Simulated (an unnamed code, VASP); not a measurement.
# TaN: VASP beside the unnamed code

```
Ta N
1.0
     5.34617    0.00000    0.00000
    -2.67309    4.62992    0.00000
     0.00000    0.00000    2.75299
Ta N
3 3
Direct
  0.33333 0.66667 0.50000
  0.66667 0.33333 0.50000
  0.00000 0.00000 0.00000
  0.39241 0.00000 0.00000
  0.60759 0.60759 0.00000
  0.00000 0.39241 0.00000
```

Alike in both runs: task single point; functional r2SCAN; k mesh 12 × 12 × 18; occupations gaussian, width 0.15 eV; no spin polarisation.

|  | VASP | unnamed code |
| --- | --- | --- |
| version | VASP 6.6.1 | unnamed code |
| potentials or method | VASP PAW PBE potentials, release 64 (Ta_pv, N) | scalar-relativistic, plane waves, PAW |
| plane-wave cutoff (eV) | 520 | 500 |
| valence electrons in the cell | 48 | 54 |

|  | VASP | unnamed code | unnamed code less VASP |
| --- | --- | --- | --- |
| gap on the k mesh at the Fermi level (eV) | none | none | - |
| pressure (GPa) | 4.3 | 2.7 | -1.58 |
| traceless stress, the component that is largest in VASP (GPa) | 31.02 | 30.97 | -0.057 |
| rms of the force components (eV/Å) | 0.134 | 0.128 | -0.0065 |

VASP's potentials were made for PBE, not for r2SCAN. Atom by atom the forces differ by 0.006 eV/Å (rms over components). A gap of «none» marks a metal or a gap that the smearing closes. VASP's potentials hold 48 valence electrons a cell and the unnamed code's 54, so a difference there can come from the potentials and not from the codes.

Spin-orbit coupling is off throughout.

Time and hardware:

|  | VASP | unnamed code |
| --- | --- | --- |
| wall time | not given | 70 s |
| run on | 1 core | 1 thread |
| processor | Intel Xeon 8259CL | Arm Neoverse V2 |
| launch command | `mpirun -np 1 vasp_std > vasp.out` | `dft run input.yaml --threads 1 --pin off --max-ram 2560MiB --backend cpu --events-out ev --progress --plain --runs-dir out` |

Each time is that of a single run on a shared host, so it is rough. A run may also have computed things that aren't shown. The unnamed code was a development build.
